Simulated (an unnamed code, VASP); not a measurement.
**One calculation of Al2Pt, two programs**

INCAR

```
SYSTEM = Al2Pt
  PREC = Accurate
  ENCUT = 520
  EDIFF = 1E-8
  ISMEAR = -1
  SIGMA = 0.08
  LREAL = .FALSE.
  LASPH = .TRUE.
  NELM = 60
  ALGO = Normal
  ISIF = 2
  LWAVE = .FALSE.
  LCHARG = .FALSE.
  GGA = CA
  LEFG = .TRUE.
  NBANDS = 15
```

File KPOINTS:

```
regular mesh
0
G
  12 12 12
  0 0 0
```

File POSCAR:

```
Al2Pt
1.0
   -0.0591000000      2.9254500000      2.9254500000
    2.9254500000     -0.0591000000      2.9254500000
    2.9254500000      2.9254500000     -0.0591000000
Al Pt
2 1
Direct
    0.2500000000      0.2500000000      0.2500000000
    0.7500000000      0.7500000000      0.7500000000
    0.0000000000      0.0000000000      0.0000000000
```

Input for the unnamed code:

```yaml
crystal:
  lattice:
    - [-0.0591, 2.92545, 2.92545]
    - [2.92545, -0.0591, 2.92545]
    - [2.92545, 2.92545, -0.0591]
  atoms:
    - { symbol: Al, position: [0.25, 0.25, 0.25] }
    - { symbol: Al, position: [0.75, 0.75, 0.75] }
    - { symbol: Pt, position: [0.0, 0.0, 0.0] }
kpoints:
  mp_grid: { grid: [12, 12, 12] }
scf:
  occupations: { method: fermi_dirac, width: 0.08 }
hamiltonian:
  xc: lda
  pseudopotentials: { kind: all_electron, datasets: crystal }
output:
  forces: true
  stress: true
  eigenvalues: true
  efg: { contact_densities: true }
```

Change from the starting cell: equal xy, yz and zx shear strains of -2 %, crystal datasets.

Alike in both runs: task electric field gradients; functional LDA; k mesh 12 × 12 × 12; occupations fermi-dirac, width 0.08 eV; no spin polarisation.

```csv
,VASP,unnamed code
version,VASP 6.6.1,unnamed code
potentials or method,"VASP PAW LDA potentials, release 64 (Al, Pt), cutoff 520 eV","all-electron PAW with datasets made for the crystal, scalar-relativistic"
```

The unnamed code gave:

```
pressure (GPa)                                                : -3.8
traceless stress, the component that is largest in VASP (GPa) : 1.84
rms of the force components (eV/Å)                            : 0.124
size of Vzz on the site where it differs most (V/Å²)          : 4.9
```

What did VASP give for the same quantities?

Pressure (GPa): -3.4; traceless stress, the component that is largest in VASP (GPa): 1.86; rms of the force components (eV/Å): 0.127; size of Vzz on the site where it differs most (V/Å²): 14.7.

LDA's correlation is that of Perdew and Zunger in VASP and of Perdew and Wang (1992) in the unnamed code. Atom by atom the forces differ by 0.003 eV/Å (rms over components). The unnamed code ran all-electron here, and VASP with PAW potentials.

Spin-orbit coupling is off throughout.

Cost of the runs:

|  | unnamed code | VASP |
| --- | --- | --- |
| wall time | 27 s | not given |
| run on | 1 thread | 1 core |
| processor | Arm Neoverse V1 | AMD EPYC 9R45 (Zen 5) |
| launch command | `dft run input.yaml --threads 1 --pin off --max-ram 4096MiB --backend cpu --events-out ev --progress --plain --runs-dir out` | `mpirun -np 1 vasp_std > vasp.out` |

Each run was timed once on a host shared with other jobs, which can slow it. A run may also have computed things that aren't shown. The unnamed code was a development build.
